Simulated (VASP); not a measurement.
Set up this calculation in VASP 6.6.1, as the native input.

```yaml
Task: single point
Functional: PBEsol
Potentials_or_basis: VASP PAW PBE potentials, release 64 (Si, C)
Cutoff: 520 eV
k_mesh: 2 × 2 × 2
Occupations: fermi-dirac, width 0.05 eV
Spin: collinear spin
Starting_moments: "[0.0, 0.0, 0.0, 0.0, 0.0, 0.0, 0.0, 0.0, 0.0, 0.0, 0.0, 0.0, 0.0, 0.0, 0.0, 0.0, 1.0] μB"
Dipole_correction: no
Further_INCAR_settings: LREAL = Auto; ALGO = Normal; EDIFF = 1e-06; NBANDS = 52
```

The structure of Si16C (a cell with a defect) lies in POSCAR:

```
Si16C
1.0
    0.0000000000      5.4300000000      5.4300000000
    5.4300000000      0.0000000000      5.4300000000
    5.4300000000      5.4300000000      0.0000000000
Si C
16 1
Direct
   -0.0029928908      0.0100560091     -0.0213212415
    0.1063752823      0.1399880982      0.1128559711
   -0.0139347406      0.0107115582      0.4863994548
    0.1046393196      0.1470396398      0.6055708190
   -0.0082583443      0.5131490715     -0.0250655501
    0.1275027081      0.6409055541      0.0795249601
   -0.0289436566      0.5210099878      0.4729893981
    0.1009475811      0.6369724066      0.6017789832
    0.4789518497      0.0337798103     -0.0213699655
    0.6313638207      0.0952193381      0.1315883747
    0.4779393154      0.0099899499      0.4972347526
    0.6123786254      0.1403934969      0.6059629984
    0.5703233557      0.4421474449      0.0713028210
    0.6311631585      0.6672470262      0.1312275947
    0.4743000607      0.5136475374      0.4918246021
    0.5778049566      0.6406822484      0.6295173947
    0.4076506987      0.5837220224      0.9096021326
```

The input as run:

INCAR

```
ALGO     = Normal         # electronic algorithm
EDIFF    = 1E-6           # SCF threshold, eV
ENCUT    = 520            # plane-wave cutoff, eV
GGA      = PS             # functional
ISIF     = 2              # what is computed and relaxed
ISMEAR   = -1             # smearing method
ISPIN    = 2              # spin polarisation
LASPH    = True           # aspherical terms in the spheres
LCHARG   = False          # write CHGCAR
LORBIT   = 11             # projections on sites
LREAL    = Auto         
LWAVE    = False          # write WAVECAR
MAGMOM   = 0 0 0 0 0 0 0 0 0 0 0 0 0 0 0 0 1 # initial moments
NBANDS   = 52             # bands
NELM     = 150            # most SCF steps
PREC     = Accurate       # precision mode
SIGMA    = 0.05           # smearing width, eV
```

KPOINTS

```
k-points
0
Gamma
  2 2 2
```

Potentials or basis: VASP PAW PBE potentials, release 64 (Si, C).

Launch:

```bash
$ cat potpaw_PBE.64/Si/POTCAR potpaw_PBE.64/C/POTCAR > POTCAR
$ mpirun -np 1 vasp_std > vasp.out
```

Results of the run:

```
Pressure                                              : 2.5 GPa
Largest force                                         : 0.059 eV/Å
Band gap on the k mesh                                : zero (filled and empty bands overlap)
Net moment                                            : 0.00 μB per cell
Valence electrons inside the program's atomic spheres : Si 1.71, 1.70, 1.68, 1.65, 1.69, 1.72 (each value once); C 2.48
```

Caveat: the k points lie up to 0.50 Å⁻¹ apart, too coarse for converged energies and pressures of a metal; the PAW data sets were made with another functional, which shifts forces and pressure a little.

Run time: 8.3 min on 1 thread of Intel(R) Xeon(R) Platinum 8259CL CPU @ 2.50GHz (Skylake/Cascade Lake), on a shared host, peak memory 0.7 GiB.
